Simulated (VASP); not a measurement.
Cr: single point with PBEsol

Crystal: Cr.

```xyz
1
Lattice="0.0000 1.8124 1.8400 1.8124 0.0000 1.8400 1.8124 1.8124 0.0000" Properties=species:S:1:pos:R:3 pbc="T T T"
Cr    0.0000    0.0000    0.0000
```

This cell differs from its parent crystal: strain -0.0150 x Voigt [1, 1, 0, 0, 0, 0].

```json
{
  "Program": "VASP 6.6.1",
  "Task": "single point",
  "Functional": "PBEsol",
  "Potentials or basis": "VASP PAW PBE potentials, release 64 (Cr_pv)",
  "Cutoff": "520 eV",
  "k mesh": "22 × 22 × 22",
  "Occupations": "gaussian, width 0.15 eV",
  "Spin": "no spin polarisation",
  "Dipole correction": "no",
  "Further INCAR settings": "ALGO = Normal; EDIFF = 1e-06; NBANDS = 12"
}
```

The pressure is -12.9 GPa and the band gap on the k mesh is zero (bands 6 and 7 overlap by 2.80 eV).

Stress tensor (GPa, compression positive):
```
-14.33   0.00   0.00
  0.00 -14.33   0.00
  0.00   0.00  -9.90
```

Levels at points of the mesh, in eV from the Fermi level:
```csv
k point,band 2,band 3,band 4,band 5,band 6,band 7,band 8,band 9,band 10,band 11
"(0.00, 0.00, 0.00)",-42.25,-42.25,-7.46,-0.50,-0.37,-0.37,1.20,1.35,7.48,19.70
"(0.50, 0.00, 0.00)",-42.37,-42.35,-3.85,-0.62,-0.47,0.79,2.44,2.50,7.48,9.16
"(0.50, 0.50, 0.00)",-42.52,-42.52,-4.04,-3.17,2.43,2.79,2.79,3.37,7.48,11.91
"(0.50, 0.00, 0.50)",-42.55,-42.54,-4.04,-3.20,2.42,2.74,2.85,3.73,7.48,12.24
```

Wall time 60 s on 1 thread of AMD EPYC 9R45 96-Core Processor (Zen 5), on a shared host, peak memory 0.19 GiB.

Caveat: the cell differs from its parent crystal (strain -0.0150 x Voigt [1, 1, 0, 0, 0, 0]); the cell stands under tension; the PAW data sets were made with another functional, which shifts forces and pressure a little; the run has no spin polarisation. Spin polarisation is off, so any magnetic state and its effect on volume and gap are missing.
